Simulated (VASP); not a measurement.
# TiO2 in VASP: notebook

Runs on TiO2. Level: PBE+U. Tasks: single point.

Everything below comes from runs of VASP 6.6.1. Logs are shortened: lines on timing, memory, paths and dates and some standing lists are left out, and cuts for length are marked.

## 1. The cell of the first run

The typed cell holds 6 atoms: a = 3.917 Å, b = 3.917 Å, c = 5.731 Å, α = 109.98°, β = 109.98°, γ = 90.00°.

## 2. Single point, PBE+U (atoms shifted along a free coordinate)

File INCAR:

```
SYSTEM = TiO2
PREC = Accurate ; ENCUT = 520
EDIFF = 1E-6 ; ISMEAR = 0
SIGMA = 0.05 ; LREAL = .FALSE.
LASPH = .TRUE. ; NELM = 150
ALGO = Normal ; ISIF = 2
LWAVE = .FALSE. ; LCHARG = .TRUE.
LMAXMIX = 4 ; LDAU = .TRUE.
LDAUTYPE = 2 ; LDAUL = 2 -1
LDAUU = 4 0 ; LDAUJ = 0 0
LDAUPRINT = 1 ; GGA = PE
LELF = .TRUE. ; LVHAR = .TRUE.
NBANDS = 33
```

File KPOINTS:

```
Automatic mesh
0
G
  6 6 6
  0 0 0
```

File POSCAR:

```
TiO2
1.0
    2.7694294151     -2.7695063740     -0.0206655901
    2.7694294151      2.7695063740     -0.0206655901
   -2.7318590789      0.0000000000      5.0374958942
Ti O
2 4
Direct
    0.1250069486      0.8749930514      0.2500000000
    0.8749930514      0.1250069486      0.7500000000
    0.3271550908      0.0771783661      0.6543199035
    0.6728449092      0.9228216339      0.3456800965
    0.9228216339      0.6728449092      0.8456800965
    0.0771783661      0.3271550908      0.1543199035
```

Potentials or basis: VASP PAW PBE potentials, release 64 (Ti_sv, O).

On the command line:

```sh
cat potpaw_PBE.64/Ti_sv/POTCAR potpaw_PBE.64/O/POTCAR > POTCAR
mpirun -np 1 vasp_std > vasp.out
```

OUTCAR:

```text
SYSTEM = TiO2
   PREC = Accurate
   ENCUT = 520
   EDIFF = 1E-6
   ISMEAR = 0
   LREAL = .FALSE.
   LASPH = .TRUE.
   NELM = 150
   ISIF = 2
   GGA = PE

 ion  position               nearest neighbor table
   1  0.125  0.875  0.250-   4 2.02   6 2.02   4 2.02   6 2.02   3 2.03   5 2.03
   2  0.875  0.125  0.750-   3 2.02   5 2.02   5 2.02   3 2.02   6 2.03   4 2.03
   3  0.327  0.077  0.654-   2 2.02   2 2.02   1 2.03
   4  0.673  0.923  0.346-   1 2.02   1 2.02   2 2.03
   5  0.923  0.673  0.846-   2 2.02   2 2.02   1 2.03
   6  0.077  0.327  0.154-   1 2.02   1 2.02   2 2.03

  LATTYP: Found a base centered monoclinic cell.
 ALAT       =     5.5390130355
 B/A-ratio  =     0.9999999481
 C/A-ratio  =     1.0345830160
 COS(beta)  =    -0.4832630161

  Lattice vectors:

 A1 = (   2.7694294151,  -2.7695063740,  -0.0206655901)
 A2 = (   2.7694294151,   2.7695063740,  -0.0206655901)
 A3 = (  -2.7318590789,   0.0000000000,   5.0374958942)

Analysis of symmetry for initial positions (statically):
=====================================================================
 Subroutine PRICEL returns:
 Original cell was already a primitive cell.

 Routine SETGRP: Setting up the symmetry group for a
 base centered monoclinic supercell.

 Subroutine GETGRP returns: Found  4 space group operations
 (whereof  2 operations were pure point group operations)
 out of a pool of  4 trial point group operations.

The static configuration has the point symmetry S_2 .
 The point group associated with its full space group is C_2h.

Analysis of symmetry for dynamics (positions and initial velocities):
=====================================================================
 Subroutine PRICEL returns:
 Original cell was already a primitive cell.

 Routine SETGRP: Setting up the symmetry group for a
 base centered monoclinic supercell.

 Subroutine GETGRP returns: Found  4 space group operations
 (whereof  2 operations were pure point group operations)
 out of a pool of  4 trial point group operations.

The dynamic configuration has the point symmetry S_2 .
 The point group associated with its full space group is C_2h.

 Subroutine INISYM returns: Found  4 space group operations
 (whereof  2 operations are pure point group operations),
 and found     1 'primitive' translations

----------------------------------------------------------------------------------------

                                     Primitive cell

  volume of cell :      76.9620

  direct lattice vectors                    reciprocal lattice vectors
     2.769429415 -2.769506374 -0.020665590     0.181276175 -0.180537588  0.098306971
     2.769429415  2.769506374 -0.020665590     0.181276175  0.180537588  0.098306971
    -2.731859079  0.000000000  5.037495894     0.001487318  0.000000000  0.199317908

  length of vectors
     3.916673577  3.916673577  5.730568812     0.274078698  0.274078698  0.199323457

  position of ions in fractional coordinates (direct lattice)
     0.125006949  0.874993051  0.250000000
     0.874993051  0.125006949  0.750000000
     0.327155091  0.077178366  0.654319904
     0.672844909  0.922821634  0.345680096
     0.922821634  0.672844909  0.845680096
     0.077178366  0.327155091  0.154319904

  ion indices of the primitive-cell ions
   primitive index   ion index
                 1           1
                 2           2
                 3           3
                 4           4
                 5           5
                 6           6

----------------------------------------------------------------------------------------

 KPOINTS: Automatic mesh

Automatic generation of k-mesh.
 Grid dimensions read from file:
 generate k-points for:    6    6    6

 Generating k-lattice:

  Cartesian coordinates                     Fractional coordinates (reciprocal lattice)
     0.030212696 -0.030089598  0.016384495     0.166666667  0.000000000  0.000000000
     0.030212696  0.030089598  0.016384495     0.000000000  0.166666667  0.000000000
     0.000247886  0.000000000  0.033219651    -0.000000000 -0.000000000  0.166666667

  Length of vectors
[... 64 lines left out ...]
   TEBEG  =    0.0;   TEEND  =   0.0 temperature during run
   PSTRESS=    0.0 pullay stress
   NELECT =      48.0000    total number of electrons
   NUPDOWN=      -1.0000    fix difference up-down
   EMIN   =  10.00;   EMAX   =-10.00  energy-range for DOS
   EFERMI =   0.00;   METHOD = LEGACY
   ISMEAR =     0;   SIGMA  =   0.05  broadening in eV -4-tet -1-fermi 0-gaus
   EFERMI_NEDOS =   21; number of points for ismear=-14 and -15
   IALGO  =     38    algorithm
   IMIX   =      4    mixing-type and parameters
     AMIX     =   0.40;   BMIX     =  1.00
     AMIX_MAG =   1.60;   BMIX_MAG =  1.00
  volume/ion in A,a.u.               =      12.83        86.56
  Fermi-wavevector in a.u.,A,eV,Ry     =   1.398717  2.643192 26.618557  1.956409
  Thomas-Fermi vector in A             =   2.521847
   LORBIT       =      0    0 simple, 1 ext, 2 COOP (PROOUT), +10 PAW based schemes
 LDA+U is selected, type is set to LDAUTYPE =  2
   angular momentum for each species LDAUL =     2   -1
   U (eV)           for each species LDAUU =   4.0  0.0
   J (eV)           for each species LDAUJ =   0.0  0.0
   GGA     = PE    functional components
   LHFCALC =     F    Hartree Fock is set to
   AEXX    =    0.0000 exact exchange contribution
   IVDW    =     0    specifies the selected vdW correction
   LEPSILON=     F    determine dielectric tensor
   LRPA    =     F    only Hartree local field effects (RPA)
 non-spin polarized calculation
 Gauss-broadening in eV      SIGMA  =   0.05
  energy-cutoff  :      520.00
  volume of cell :       76.96
 maximum number of plane-waves:      2094
 NGX is ok and might be reduce to    30

atom =   1  type =  1  l = 2

 onsite density matrix

spin component  1

  0.2266 -0.0010 -0.0000  0.0000  0.0000
 -0.0010  0.0955 -0.0000 -0.0000 -0.0000
 -0.0000 -0.0000  0.2400  0.0019  0.0000
  0.0000 -0.0000  0.0019  0.0956 -0.0000
  0.0000 -0.0000  0.0000 -0.0000  0.0970

spin component  2

  0.2266 -0.0010 -0.0000  0.0000  0.0000
 -0.0010  0.0955 -0.0000 -0.0000 -0.0000
 -0.0000 -0.0000  0.2400  0.0019  0.0000
  0.0000 -0.0000  0.0019  0.0956 -0.0000
  0.0000 -0.0000  0.0000 -0.0000  0.0970

 occupancies and eigenvectors

  o =  0.0955  v = -0.0000 -0.0000  0.0130 -0.9999 -0.0091  0.0000  0.0000  0.0000  0.0000  0.0000      0.0000  0.0000  0.0000  0.0000  0.0000  0.0000  0.0000  0.0000  0.0000  0.0000
  o =  0.0955  v =  0.0000  0.0000  0.0000  0.0000  0.0000 -0.0000 -0.0000  0.0130 -0.9999 -0.0091      0.0000  0.0000  0.0000  0.0000  0.0000  0.0000  0.0000  0.0000  0.0000  0.0000
  o =  0.0955  v =  0.0000  0.0000  0.0000  0.0000  0.0000  0.0075  1.0000  0.0000 -0.0000 -0.0000      0.0000  0.0000  0.0000  0.0000  0.0000  0.0000  0.0000  0.0000  0.0000  0.0000
  o =  0.0955  v =  0.0075  1.0000  0.0000 -0.0000 -0.0000  0.0000  0.0000  0.0000  0.0000  0.0000      0.0000  0.0000  0.0000  0.0000  0.0000  0.0000  0.0000  0.0000  0.0000  0.0000
  o =  0.0970  v = -0.0000 -0.0000  0.0001 -0.0091  1.0000  0.0000  0.0000  0.0000  0.0000  0.0000      0.0000  0.0000  0.0000  0.0000  0.0000  0.0000  0.0000  0.0000  0.0000  0.0000
  o =  0.0970  v =  0.0000  0.0000  0.0000  0.0000  0.0000 -0.0000 -0.0000  0.0001 -0.0091  1.0000      0.0000  0.0000  0.0000  0.0000  0.0000  0.0000  0.0000  0.0000  0.0000  0.0000
  o =  0.2266  v = -1.0000  0.0075 -0.0000 -0.0000 -0.0000  0.0000  0.0000  0.0000  0.0000  0.0000      0.0000  0.0000  0.0000  0.0000  0.0000  0.0000  0.0000  0.0000  0.0000  0.0000
  o =  0.2266  v =  0.0000  0.0000  0.0000  0.0000  0.0000 -1.0000  0.0075 -0.0000 -0.0000 -0.0000      0.0000  0.0000  0.0000  0.0000  0.0000  0.0000  0.0000  0.0000  0.0000  0.0000
  o =  0.2400  v =  0.0000  0.0000 -0.9999 -0.0130 -0.0000  0.0000  0.0000  0.0000  0.0000  0.0000      0.0000  0.0000  0.0000  0.0000  0.0000  0.0000  0.0000  0.0000  0.0000  0.0000
  o =  0.2400  v =  0.0000  0.0000  0.0000  0.0000  0.0000  0.0000  0.0000 -0.9999 -0.0130 -0.0000      0.0000  0.0000  0.0000  0.0000  0.0000  0.0000  0.0000  0.0000  0.0000  0.0000

atom =   2  type =  1  l = 2

 onsite density matrix

spin component  1

  0.2266 -0.0010 -0.0000  0.0000  0.0000
 -0.0010  0.0955 -0.0000 -0.0000 -0.0000
 -0.0000 -0.0000  0.2400  0.0019  0.0000
  0.0000 -0.0000  0.0019  0.0956 -0.0000
  0.0000 -0.0000  0.0000 -0.0000  0.0970

spin component  2

  0.2266 -0.0010 -0.0000  0.0000  0.0000
 -0.0010  0.0955 -0.0000 -0.0000 -0.0000
 -0.0000 -0.0000  0.2400  0.0019  0.0000
  0.0000 -0.0000  0.0019  0.0956 -0.0000
  0.0000 -0.0000  0.0000 -0.0000  0.0970

 occupancies and eigenvectors

  o =  0.0955  v = -0.0000 -0.0000  0.0130 -0.9999 -0.0091  0.0000  0.0000  0.0000  0.0000  0.0000      0.0000  0.0000  0.0000  0.0000  0.0000  0.0000  0.0000  0.0000  0.0000  0.0000
  o =  0.0955  v =  0.0000  0.0000  0.0000  0.0000  0.0000 -0.0000 -0.0000  0.0130 -0.9999 -0.0091      0.0000  0.0000  0.0000  0.0000  0.0000  0.0000  0.0000  0.0000  0.0000  0.0000
  o =  0.0955  v =  0.0000  0.0000  0.0000  0.0000  0.0000  0.0075  1.0000  0.0000 -0.0000 -0.0000      0.0000  0.0000  0.0000  0.0000  0.0000  0.0000  0.0000  0.0000  0.0000  0.0000
  o =  0.0955  v =  0.0075  1.0000  0.0000 -0.0000 -0.0000  0.0000  0.0000  0.0000  0.0000  0.0000      0.0000  0.0000  0.0000  0.0000  0.0000  0.0000  0.0000  0.0000  0.0000  0.0000
  o =  0.0970  v = -0.0000 -0.0000  0.0001 -0.0091  1.0000  0.0000  0.0000  0.0000  0.0000  0.0000      0.0000  0.0000  0.0000  0.0000  0.0000  0.0000  0.0000  0.0000  0.0000  0.0000
  o =  0.0970  v =  0.0000  0.0000  0.0000  0.0000  0.0000 -0.0000 -0.0000  0.0001 -0.0091  1.0000      0.0000  0.0000  0.0000  0.0000  0.0000  0.0000  0.0000  0.0000  0.0000  0.0000
  o =  0.2266  v = -1.0000  0.0075 -0.0000 -0.0000 -0.0000  0.0000  0.0000  0.0000  0.0000  0.0000      0.0000  0.0000  0.0000  0.0000  0.0000  0.0000  0.0000  0.0000  0.0000  0.0000
  o =  0.2266  v =  0.0000  0.0000  0.0000  0.0000  0.0000 -1.0000  0.0075 -0.0000 -0.0000 -0.0000      0.0000  0.0000  0.0000  0.0000  0.0000  0.0000  0.0000  0.0000  0.0000  0.0000
  o =  0.2400  v =  0.0000  0.0000 -0.9999 -0.0130 -0.0000  0.0000  0.0000  0.0000  0.0000  0.0000      0.0000  0.0000  0.0000  0.0000  0.0000  0.0000  0.0000  0.0000  0.0000  0.0000
  o =  0.2400  v =  0.0000  0.0000  0.0000  0.0000  0.0000  0.0000  0.0000 -0.9999 -0.0130 -0.0000      0.0000  0.0000  0.0000  0.0000  0.0000  0.0000  0.0000  0.0000  0.0000  0.0000

 number of electron      47.9999997 magnetization

 Free energy of the ion-electron system (eV)
  ---------------------------------------------------
  ext. energy  EPLUGINS =         0.00000000
  ---------------------------------------------------
  free energy    TOTEN  =       -48.39406612 eV

  energy without entropy =      -48.39406612  energy(sigma->0) =      -48.39406612

 E-fermi :   2.7961     XC(G=0): -10.1190

 val. band max:        2.4893100481   @ k =   0.0000   0.0000   0.5000
 cond. band min:       5.0605163936   @ k =   0.0000   0.0000   0.0000
 fundamental gap:      2.5712063456
 Fermi energy:         2.7960901328

 k-point     1 :       0.0000    0.0000    0.0000
  band No.  band energies     occupation
      1     -55.2603      2.00000
      2     -55.2294      2.00000
      3     -31.5242      2.00000
      4     -31.3839      2.00000
      5     -31.3839      2.00000
      6     -31.3435      2.00000
[... 853 lines left out ...]
     32       7.9191      0.00000
     33       8.0353      0.00000

 [... further k-points ...]

------------------------ aborting loop because EDIFF is reached ----------------------------------------

  FORCE on cell =-STRESS in cart. coord.  units (eV):
  Direction    XX          YY          ZZ          XY          YZ          ZX
  --------------------------------------------------------------------------------------
  -------------------------------------------------------------------------------------
  Total       -4.3923379     -4.3918607     -3.6504764      0.0000000      0.0000000      0.0055467
  in kB      -91.4386863    -91.4287525    -75.9947827      0.0000000      0.0000000      0.1154690
  external PRESSURE =     -86.2874072 kB  Pullay stress =       0.0000000 kB

 VOLUME and BASIS-vectors are now :
 -----------------------------------------------------------------------------
  energy-cutoff  :      520.00
  volume of cell :       76.96
      direct lattice vectors                 reciprocal lattice vectors
     2.769429415 -2.769506374 -0.020665590     0.181276175 -0.180537588  0.098306971
     2.769429415  2.769506374 -0.020665590     0.181276175  0.180537588  0.098306971
    -2.731859079  0.000000000  5.037495894     0.001487318  0.000000000  0.199317908

 POSITION                                       TOTAL-FORCE (eV/Angst)
 -----------------------------------------------------------------------------------
      2.08646      2.07709      1.23871         0.000000      0.000082      0.000000
      0.72054     -2.07709      3.75746         0.000000     -0.000082      0.000000
     -0.66774     -0.69231      3.28778         0.000910     -0.000077      0.152104
      3.47474      0.69231      1.70839        -0.000910      0.000077     -0.152104
      2.10881     -0.69231      4.22713        -0.000910     -0.000077     -0.152104
      0.69819      0.69231      0.76903         0.000910      0.000077      0.152104
 -----------------------------------------------------------------------------------
    total drift:                                0.000000     -0.000000      0.000000

  FREE ENERGIE OF THE ION-ELECTRON SYSTEM (eV)
  ---------------------------------------------------
  free  energy   TOTEN  =       -48.3940661211 eV

  energy  without entropy=      -48.3940661211  energy(sigma->0) =      -48.39406612
```

Run time: 3.3 min. Hardware: 1 thread of AMD EPYC 7R13, shared host; peak memory 0.28 GiB.

What came out:

```
Free energy            : -48.3941 eV
Pressure               : -8.6 GPa
Largest force          : 0.152 eV/Å
Band gap on the k mesh : 2.57 eV (least direct gap 2.75 eV)
```

Forces in eV/Å, atoms in the order of the input:
```
Ti   0.000  0.000  0.000
Ti   0.000  0.000  0.000
O    0.001  0.000  0.152
O   -0.001  0.000 -0.152
O   -0.001  0.000 -0.152
O    0.001  0.000  0.152
```

Stress tensor (GPa, compression positive):
```
-9.14  0.00  0.01
 0.00 -9.14  0.00
 0.01  0.00 -7.60
```

Eigenvalues of the final occupation matrices:
```tsv
site	spin	trace	eigenvalues
site 1 d	1	0.75	0.10 0.10 0.10 0.23 0.24
site 1 d	2	0.75	0.10 0.10 0.10 0.23 0.24
site 2 d	1	0.75	0.10 0.10 0.10 0.23 0.24
site 2 d	2	0.75	0.10 0.10 0.10 0.23 0.24
```

Caveat: the cell differs from its parent crystal (atoms shifted along a free coordinate); the cell stands under tension.

## 3. Single point, PBE+U (atoms shifted along a free coordinate)

File INCAR:

```
  PREC = Accurate
  ENCUT = 520
  EDIFF = 1E-6
  ISMEAR = 0
  SIGMA = 0.05
  LREAL = F
  LASPH = T
  NELM = 150
  ALGO = Normal
  ISIF = 2
  LWAVE = F
  LCHARG = F
  LMAXMIX = 4
  LDAU = T
  LDAUTYPE = 2
  LDAUL = 2 -1
  LDAUU = 4 0
  LDAUJ = 0 0
  LDAUPRINT = 1
  GGA = PE
  NBANDS = 33
```

File KPOINTS:

```
Automatic mesh
0
Gamma
  6 6 6
```

File POSCAR:

```
TiO2
1.0
    2.7694294151     -2.7695063740     -0.0206655901
    2.7694294151      2.7695063740     -0.0206655901
   -2.7318590789      0.0000000000      5.0374958942
Ti O
2 4
Direct
    0.1250069486      0.8749930514      0.2500000000
    0.8749930514      0.1250069486      0.7500000000
    0.3148847788      0.0649080541      0.6297792795
    0.6851152212      0.9350919459      0.3702207205
    0.9350919459      0.6851152212      0.8702207205
    0.0649080541      0.3148847788      0.1297792795
```

Potentials or basis: VASP PAW PBE potentials, release 64 (Ti_sv, O).

On the command line:

```sh
cat potpaw_PBE.64/Ti_sv/POTCAR potpaw_PBE.64/O/POTCAR > POTCAR
mpirun -np 1 vasp_std > vasp.out
```

Wall time 3.1 min (1 thread of AMD EPYC 7R13, shared host); peak memory 0.28 GiB.

The run converged. Its results:

```
Free energy            : -47.8033 eV
Pressure               : 0.1 GPa
Largest force          : 2.463 eV/Å
Band gap on the k mesh : 2.61 eV (least direct gap 2.80 eV)
```

Forces in eV/Å, atoms in the order of the input:
```
Ti   0.000  0.000  0.000
Ti   0.000  0.000  0.000
O    0.018  0.000  2.463
O   -0.018  0.000 -2.463
O   -0.018  0.000 -2.463
O    0.018  0.000  2.463
```

Stress tensor (GPa, compression positive):
```
-6.66  0.00  0.15
 0.00 -6.66  0.00
 0.15  0.00 13.74
```

Levels at points of the mesh, in eV from the valence-band top:
```
           k point  band 21  band 22  band 23  band 24  band 25  band 26  band 27  band 28
(0.00, 0.00, 0.00)    -0.44    -0.44    -0.38    -0.38     2.61     3.22     4.43     4.43
(0.50, 0.00, 0.00)    -1.65    -0.84    -0.76    -0.43     3.28     3.58     3.68     3.72
(0.50, 0.50, 0.00)    -1.55    -1.55    -0.56    -0.56     3.33     3.33     3.73     3.73
(0.00, 0.00, 0.50)    -0.89    -0.89     0.00     0.00     2.91     2.91     3.98     3.98
(0.50, 0.00, 0.50)    -1.65    -0.84    -0.76    -0.43     3.28     3.58     3.68     3.72
(0.50, 0.50, 0.50)    -1.55    -1.55    -0.56    -0.56     3.33     3.33     3.73     3.73
```

Eigenvalues of the final occupation matrices:
| site | spin | trace | eigenvalues |
| --- | --- | --- | --- |
| site 1 d | 1 | 0.78 | 0.08 0.11 0.11 0.21 0.28 |
| site 1 d | 2 | 0.78 | 0.08 0.11 0.11 0.21 0.28 |
| site 2 d | 1 | 0.78 | 0.08 0.11 0.11 0.21 0.28 |
| site 2 d | 2 | 0.78 | 0.08 0.11 0.11 0.21 0.28 |

Caveat: the cell differs from its parent crystal (atoms shifted along a free coordinate); the stress differs along the axes, from -7 to 14 GPa; forces of over 1 eV/Å act on the atoms, so gaps and moduli don't describe the material at rest. A k mesh can miss the band edges.

(Part 1 of 2 ends here.)
